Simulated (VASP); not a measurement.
CoSn2:

```
Co Sn
1.0
    -3.18250    3.18250    2.72850
     3.18250   -3.18250    2.72850
     3.18250    3.18250   -2.72850
Co Sn
2 4
Direct
  0.25000 0.25000 0.00000
  0.75000 0.75000 0.00000
  0.65800 0.15800 0.81600
  0.15800 0.34200 0.50000
  0.34200 0.84200 0.18400
  0.84200 0.65800 0.50000
```

Base run:

| Property | Result |
| --- | --- |
| Program | VASP 6.6.1 |
| Functional | PBEsol |
| Potentials or basis | VASP PAW PBE potentials, release 64 (Co, Sn_d) |
| Cutoff | 520 eV |
| k mesh | 8 × 8 × 8 |
| Occupations | methfessel-paxton, width 0.02 eV |
| Spin | no spin polarisation |

Its results: band gap on the k mesh zero (bands 37 and 38 overlap by 1.41 eV); pressure -4.2 GPa; largest force 0.888 eV/Å.

**Question.** The run is repeated on the same cell with these changes: occupations from methfessel-paxton, width 0.02 eV to fermi-dirac, width 0.5 eV. What comes out?

**Answer.** Band gap on the k mesh zero (bands 37 and 38 overlap by 1.51 eV); pressure 0.5 GPa; largest force 0.800 eV/Å.

Caveats: the PAW data sets were made with another functional, which shifts forces and pressure a little; spin-orbit coupling is left out, which moves the levels of the heavy elements; the run has no spin polarisation; the cell stands under tension (at least some runs); so wide a smearing shifts energies and pressures (at least some runs).

Time and hardware: of two timed runs behind this (PBEsol single point; inputs of 6 atoms), the shorter took 3 min of wall time and the longer 3.2 min, on one MPI rank of Intel Xeon 6975P-C (Granite Rapids). Launch command: `mpirun -np 1 vasp_std > vasp.out`. The hosts were shared with other jobs.
